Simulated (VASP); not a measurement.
# InSb in VASP: further runs

The runs below take InSb through single point, with PBE+D3(BJ).

Everything below comes from runs of VASP 6.6.1. Logs are shortened: lines on timing, memory, paths and dates and some standing lists are left out, and cuts for length are marked.

## Step 1: The cell of the first run

The cell holds a slab with vacuum, 4 atoms: a = 4.645 Å, b = 4.645 Å, c = 19.049 Å, α = 90.00°, β = 90.00°, γ = 120.00°.

## Step 2: Single point, PBE+D3(BJ) (layers slid over each other)

INCAR

```
SYSTEM = InSb
ALGO     = Normal         ! electronic algorithm
DIPOL    = 0.5 0.5 0.377
EDIFF    = 1E-6           ! SCF threshold, eV
ENCUT    = 400            ! plane-wave cutoff, eV
GGA      = PE             ! functional
GGA_COMPAT= .False.      
IDIPOL   = 3            
ISIF     = 2              ! what is computed and relaxed
ISMEAR   = 0              ! smearing method
IVDW     = 12             ! dispersion correction
LASPH    = .True.         ! aspherical terms in the spheres
LCHARG   = .True.         ! write CHGCAR
LDIPOL   = .True.       
LELF     = .True.         ! ELF
LREAL    = .False.        ! projectors in reciprocal space
LVACPOTAV= .True.       
LVHAR    = .True.       
LWAVE    = .False.        ! write WAVECAR
NBANDS   = 26             ! bands
NELM     = 120            ! most SCF steps
NELMDL   = -8           
PREC     = Accurate       ! precision mode
SIGMA    = 0.05           ! smearing width, eV
```

KPOINTS

```
k-points
0
Gamma
  6 6 1
  0 0 0
```

POSCAR

```
InSb
1.0
    4.6453220953      0.0000000000      0.0000000000
   -2.3226610477      4.0229669433      0.0000000000
    0.0000000000      0.0000000000     19.0491157136
In Sb
2 2
Direct
    0.3333333333      0.6666666667      0.2768925307
    0.6666666667      1.2222222222      0.5170379487
    0.6666666667      0.3333333333      0.2362314381
    1.0000000000      0.8888888889      0.4763768562
```

Potentials or basis: VASP PAW PBE potentials, release 64 (In_d, Sb).

The run is started by

```console
$ cat potpaw_PBE.64/In_d/POTCAR potpaw_PBE.64/Sb/POTCAR > POTCAR
$ mpirun -np 1 vasp_std > vasp.out
```

OUTCAR:

```text
SYSTEM = InSb
   EDIFF = 1E-6
   ENCUT = 400
   GGA = PE
   ISIF = 2
   ISMEAR = 0
   IVDW = 12
   LASPH = .True.
   LREAL = .False.
   NELM = 120
   NELMDL = -8
   PREC = Accurate
 IVDW          = 12

 ion  position               nearest neighbor table
   1  0.333  0.667  0.277-   3 2.79   3 2.79   3 2.79
   2  0.667  0.222  0.517-   4 2.79   4 2.79   4 2.79
   3  0.667  0.333  0.236-   1 2.79   1 2.79   1 2.79
   4  0.000  0.889  0.476-   2 2.79   2 2.79   2 2.79

  LATTYP: Found a hexagonal cell.
 ALAT       =     4.6453220953
 C/A-ratio  =     4.1007093422

  Lattice vectors:

 A1 = (   4.6453220953,   0.0000000000,   0.0000000000)
 A2 = (  -2.3226610477,   4.0229669433,   0.0000000000)
 A3 = (   0.0000000000,   0.0000000000,  19.0491157136)

Analysis of symmetry for initial positions (statically):
=====================================================================
 Subroutine PRICEL returns:
 Original cell was already a primitive cell.

 Routine SETGRP: Setting up the symmetry group for a
 hexagonal supercell.

 Subroutine GETGRP returns: Found  1 space group operations
 (whereof  1 operations were pure point group operations)
 out of a pool of 24 trial point group operations.

The static configuration has the point symmetry C_1 .

Analysis of symmetry for dynamics (positions and initial velocities):
=====================================================================
 Subroutine PRICEL returns:
 Original cell was already a primitive cell.

 Routine SETGRP: Setting up the symmetry group for a
 hexagonal supercell.

 Subroutine GETGRP returns: Found  1 space group operations
 (whereof  1 operations were pure point group operations)
 out of a pool of 24 trial point group operations.

The dynamic configuration has the point symmetry C_1 .

 Subroutine INISYM returns: Found  1 space group operations
 (whereof  1 operations are pure point group operations),
 and found     1 'primitive' translations

----------------------------------------------------------------------------------------

                                     Primitive cell

  volume of cell :     355.9894

  direct lattice vectors                    reciprocal lattice vectors
     4.645322095  0.000000000  0.000000000     0.215270326  0.124286380  0.000000000
    -2.322661048  4.022966943  0.000000000     0.000000000  0.248572761  0.000000000
     0.000000000  0.000000000 19.049115714     0.000000000  0.000000000  0.052495875

  length of vectors
     4.645322095  4.645322095 19.049115714     0.248572761  0.248572761  0.052495875

  position of ions in fractional coordinates (direct lattice)
     0.333333333  0.666666667  0.276892531
     0.666666667  0.222222222  0.517037949
     0.666666667  0.333333333  0.236231438
     1.000000000  0.888888889  0.476376856

  ion indices of the primitive-cell ions
   primitive index   ion index
                 1           1
                 2           2
                 3           3
                 4           4

----------------------------------------------------------------------------------------

 KPOINTS: k-points

Automatic generation of k-mesh.
 Grid dimensions read from file:
 generate k-points for:    6    6    1

 Generating k-lattice:

  Cartesian coordinates                     Fractional coordinates (reciprocal lattice)
     0.035878388  0.020714397  0.000000000     0.166666667  0.000000000  0.000000000
     0.000000000  0.041428793  0.000000000     0.000000000  0.166666667  0.000000000
     0.000000000  0.000000000  0.052495875     0.000000000  0.000000000  1.000000000

  Length of vectors
     0.041428793  0.041428793  0.052495875

  Shift w.r.t. Gamma in fractional coordinates (k-lattice)
     0.000000000  0.000000000  0.000000000

 Subroutine IBZKPT returns following result:
 ===========================================

 Found     20 irreducible k-points:

 Following reciprocal coordinates:
            Coordinates               Weight
  0.000000  0.000000  0.000000      1.000000
  0.166667 -0.000000  0.000000      2.000000
  0.000000  0.166667  0.000000      2.000000
 -0.166667  0.166667  0.000000      2.000000
  0.333333 -0.000000  0.000000      2.000000
  0.000000  0.333333  0.000000      2.000000
[... 12 lines left out ...]
  0.500000 -0.166667  0.000000      2.000000
  0.333333  0.333333  0.000000      2.000000
   k-points           NKPTS =     20   k-points in BZ     NKDIM =     20   number of bands    NBANDS=     26
   number of dos      NEDOS =    301   number of ions     NIONS =      4
   total plane-waves  NPLWV = 113400
   dimension x,y,z NGX =    30 NGY =   30 NGZ =  126
   dimension x,y,z NGXF=    60 NGYF=   60 NGZF=  252
   ions per type =               2   2
   NGX,Y,Z   is equivalent  to a cutoff of  10.74, 10.74, 11.00 a.u.
   NGXF,Y,Z  is equivalent  to a cutoff of  21.47, 21.47, 21.99 a.u.
 SYSTEM =  InSb
   PREC   = accura    normal or accurate (medium, high low for compatibility)
   ISTART =      0    job   : 0-new  1-cont  2-samecut
   ICHARG =      2    charge: 1-file 2-atom 10-const
   ISPIN  =      1    spin polarized calculation?
   LNONCOLLINEAR =      F non collinear calculations
   LSORBIT =      F    spin-orbit coupling
   LASPH  =      T    aspherical Exc in radial PAW
   ENCUT  =  400.0 eV  29.40 Ry    5.42 a.u.   7.58  7.58 31.06*2*pi/ulx,y,z
   NELM   =    120;   NELMIN=  2; NELMDL= -8     # of ELM steps
   EDIFF  = 0.1E-05   stopping-criterion for ELM
   LREAL  =      F    real-space projection
   EDIFFG = 0.1E-04   stopping-criterion for IOM
   NSW    =      0    number of steps for IOM
   IBRION =     -1    ionic relax: 0-MD 1-quasi-New 2-CG
   NFREE  =      0    steps in history (QN), initial steepest desc. (CG)
   ISIF   =      2    stress and relaxation
   ISYM   =      2    0-nonsym 1-usesym 2-fastsym
   POTIM  = 0.5000    time-step for ionic-motion
   TEBEG  =    0.0;   TEEND  =   0.0 temperature during run
   PSTRESS=    0.0 pullay stress
   NELECT =      36.0000    total number of electrons
   NUPDOWN=      -1.0000    fix difference up-down
   EMIN   =  10.00;   EMAX   =-10.00  energy-range for DOS
   EFERMI =   0.00;   METHOD = LEGACY
   ISMEAR =     0;   SIGMA  =   0.05  broadening in eV -4-tet -1-fermi 0-gaus
   EFERMI_NEDOS =   21; number of points for ismear=-14 and -15
   IALGO  =     38    algorithm
   IMIX   =      4    mixing-type and parameters
     AMIX     =   0.40;   BMIX     =  1.00
     AMIX_MAG =   1.60;   BMIX_MAG =  1.00
  volume/ion in A,a.u.               =      89.00       600.58
  Fermi-wavevector in a.u.,A,eV,Ry     =   0.762717  1.441326  7.915011  0.581737
  Thomas-Fermi vector in A             =   1.862240
   LORBIT       =      0    0 simple, 1 ext, 2 COOP (PROOUT), +10 PAW based schemes
   GGA     = PE    functional components
   LHFCALC =     F    Hartree Fock is set to
   AEXX    =    0.0000 exact exchange contribution
   IVDW    =    12    specifies the selected vdW correction
   LEPSILON=     F    determine dielectric tensor
   LRPA    =     F    only Hartree local field effects (RPA)
 non-spin polarized calculation
 Gauss-broadening in eV      SIGMA  =   0.05
  energy-cutoff  :      400.00
  volume of cell :      355.99
 maximum number of plane-waves:      6493
   NGX = 15   NGY = 15   NGZ = 63

 number of electron      36.0000008 magnetization

 dipolmoment           0.000000      0.000000     -0.122695 electrons x Angstroem

 Free energy of the ion-electron system (eV)
  ---------------------------------------------------
  ext. energy  EPLUGINS =         0.00000000
  ---------------------------------------------------
  free energy    TOTEN  =       -12.41230503 eV

  energy without entropy =      -12.41230368  energy(sigma->0) =      -12.41230436

 E-fermi :  -0.8005     XC(G=0):  -4.1681

 val. band max:       -0.9382947517   @ k =   0.0000   0.0000   0.0000
 cond. band min:      -0.6675317620   @ k =   0.0000   0.0000   0.0000
 fundamental gap:      0.2707629897
 Fermi energy:        -0.8005093253

 k-point     1 :       0.0000    0.0000    0.0000
  band No.  band energies     occupation
      1     -15.6727      2.00000
      2     -15.6097      2.00000
      3     -15.6092      2.00000
      4     -15.5348      2.00000
      5     -15.5342      2.00000
      6     -15.1633      2.00000
[... 18 lines left out ...]
     25       3.1790      0.00000
     26       3.2004      0.00000

 k-point     2 :       0.1667   -0.0000    0.0000
  band No.  band energies     occupation
      1     -15.6682      2.00000
      2     -15.6154      2.00000
      3     -15.6085      2.00000
      4     -15.5369      2.00000
      5     -15.5290      2.00000
      6     -15.1587      2.00000
[... 18 lines left out ...]
     25       3.3695      0.00000
     26       3.4798      0.00000

 k-point     3 :       0.0000    0.1667    0.0000
  band No.  band energies     occupation
      1     -15.6681      2.00000
      2     -15.6151      2.00000
      3     -15.6088      2.00000
      4     -15.5374      2.00000
      5     -15.5286      2.00000
      6     -15.1588      2.00000
[... 18 lines left out ...]
     25       3.3508      0.00000
     26       3.4800      0.00000

 k-point     4 :      -0.1667    0.1667    0.0000
  band No.  band energies     occupation
      1     -15.6680      2.00000
      2     -15.6155      2.00000
      3     -15.6084      2.00000
      4     -15.5375      2.00000
      5     -15.5286      2.00000
      6     -15.1587      2.00000
[... 18 lines left out ...]
     25       3.3658      0.00000
     26       3.4709      0.00000
[... 380 lines left out ...]
      1     -15.6560      2.00000
      2     -15.6290      2.00000
      3     -15.6089      2.00000
      4     -15.5434      2.00000
      5     -15.5122      2.00000
      6     -15.1473      2.00000
[... 18 lines left out ...]
     25       4.4488      0.00000
     26       4.8141      0.00000

 k-point    19 :       0.5000   -0.1667    0.0000
  band No.  band energies     occupation
      1     -15.6564      2.00000
      2     -15.6288      2.00000
      3     -15.6087      2.00000
      4     -15.5432      2.00000
      5     -15.5125      2.00000
      6     -15.1468      2.00000
[... 18 lines left out ...]
     25       4.3526      0.00000
     26       4.8447      0.00000

 k-point    20 :       0.3333    0.3333    0.0000
  band No.  band energies     occupation
      1     -15.6509      2.00000
      2     -15.6322      2.00000
      3     -15.6102      2.00000
      4     -15.5429      2.00000
      5     -15.5121      2.00000
      6     -15.1418      2.00000
[... 18 lines left out ...]
     25       4.4972      0.00000
     26       4.6776      0.00000

------------------------ aborting loop because EDIFF is reached ----------------------------------------

 Edisp (eV)   -0.78182

 E8    (eV) :    -0.3875

  FORCE on cell =-STRESS in cart. coord.  units (eV):
  Direction    XX          YY          ZZ          XY          YZ          ZX
  --------------------------------------------------------------------------------------
  -------------------------------------------------------------------------------------
  Total      -0.22610    -0.11187    -0.70639     0.03899     0.01919     0.04851
  in kB      -1.01759    -0.50347    -3.17922     0.17546     0.08637     0.21834
  external pressure =       -1.57 kB  Pullay stress =        0.00 kB

 VOLUME and BASIS-vectors are now :
 -----------------------------------------------------------------------------
  energy-cutoff  :      400.00
  volume of cell :      355.99
      direct lattice vectors                 reciprocal lattice vectors
     4.645322095  0.000000000  0.000000000     0.215270326  0.124286380  0.000000000
    -2.322661048  4.022966943  0.000000000     0.000000000  0.248572761  0.000000000
     0.000000000  0.000000000 19.049115714     0.000000000  0.000000000  0.052495875

 POSITION                                       TOTAL-FORCE (eV/Angst)
 -----------------------------------------------------------------------------------
     -0.00000      2.68198      5.27456        -0.013519      0.015455      0.152843
      2.58073      0.89399      9.84912        -0.008428      0.000384     -0.011167
      2.32266      1.34099      4.50000        -0.000897     -0.016922      0.016007
     -2.06459      3.57597      9.07456         0.022844      0.001083     -0.157684
 -----------------------------------------------------------------------------------
    total drift:                               -0.000137      0.000265     -0.000327

  FREE ENERGIE OF THE ION-ELECTRON SYSTEM (eV)
  ---------------------------------------------------
  free  energy   TOTEN  =       -13.1941219925 eV

  energy  without entropy=      -13.1941206379  energy(sigma->0) =      -13.19412132

 vacuum level on the upper side and lower side of the slab         2.990         4.178
```

Run time: 1.8 min. Hardware: 1 thread of AMD EPYC 9R45 (Zen 5), shared host; peak memory 0.36 GiB.

Results:

```
Free energy                : -13.1941 eV
Largest force              : 0.159 eV/Å
Band gap on the k mesh     : 0.27 eV
Dispersion energy per atom : -0.195 eV
```

Forces on the atoms (eV/Å):
```
In  -0.014  0.015  0.153
In  -0.008  0.000 -0.011
Sb  -0.001 -0.017  0.016
Sb   0.023  0.001 -0.158
```

Caveat: the cell differs from its parent crystal (layers slid over each other); spin-orbit coupling is left out, which moves the levels of the heavy elements.

(Part 1 of 2 ends here.)
